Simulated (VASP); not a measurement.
Write the native input for VASP 6.6.1 that does the following.

- Task: relaxation of cell and atoms
- Functional: PBE
- Potentials or basis: VASP PAW PBE potentials, release 64 (Ca_sv, Sc_sv)
- Cutoff: 600 eV
- k mesh: 4 × 4 × 4
- Occupations: gaussian, width 0.1 eV
- Spin: no spin polarisation
- Dipole correction: no
- Further INCAR settings: ALGO = Normal; EDIFF = 1e-07; IBRION = 2; EDIFFG = -0.04; NSW = 90; ISIF = 3

The structure of Ca2Sc lies in POSCAR:

```
Ca2Sc
1.0
    0.0000000000      4.2431895625      4.2431895625
    4.2431895625      0.0000000000      4.2431895625
    4.2431895625      4.2431895625      0.0000000000
Ca Sc
4 2
Direct
    0.6250000000      0.6250000000      0.6250000000
    0.1250000000      0.6250000000      0.6250000000
    0.6250000000      0.6250000000      0.1250000000
    0.6250000000      0.1250000000      0.6250000000
    0.0000000000      0.0000000000      0.0000000000
    0.2500000000      0.2500000000      0.2500000000
```

These files were run (other wordings do the same):

INCAR

```
PREC     = Accurate       # precision mode
ENCUT    = 600            # plane-wave cutoff, eV
EDIFF    = 1E-7           # SCF threshold, eV
ISMEAR   = 0              # smearing method
SIGMA    = 0.1            # smearing width, eV
LREAL    = False          # projectors in reciprocal space
LASPH    = True           # aspherical terms in the spheres
NELM     = 80             # most SCF steps
ALGO     = Normal         # electronic algorithm
ISIF     = 3              # what is computed and relaxed
LWAVE    = False          # write WAVECAR
LCHARG   = False          # write CHGCAR
GGA      = PE             # functional
IBRION   = 2              # ionic algorithm
NSW      = 90             # ionic steps
EDIFFG   = -0.04          # ionic threshold
```

KPOINTS

```
regular mesh
0
Gamma
  4 4 4
```

Potentials or basis: VASP PAW PBE potentials, release 64 (Ca_sv, Sc_sv).

Run with:

```console
$ cat potpaw_PBE.64/Ca_sv/POTCAR potpaw_PBE.64/Sc_sv/POTCAR > POTCAR
$ mpirun -np 1 vasp_std > vasp.out
```

Results of the run:

The relaxed volume is 36.27 Å³/atom and the relaxed cell is a = 6.752 Å, b = 6.752 Å, c = 6.752 Å, α = 60.00°, β = 60.00°, γ = 60.00°. The space group after relaxing (to 0.1 Å) is Fd-3m (No. 227) and the energy gained by relaxing is 333.9 meV/atom. The ionic steps are 4, the pressure after relaxing is 0.0 GPa and the band gap on the k mesh is zero (bands 31 and 32 overlap by 0.34 eV).

Caveat: the volume moved by over 15 % at a fixed basis, so the end points are rough; the highest band is partly filled, so the run has too few bands.

Run time: 10 min on 1 thread of Intel(R) Xeon(R) Platinum 8259CL CPU @ 2.50GHz (Skylake/Cascade Lake) (shared host), peak memory 0.35 GiB.
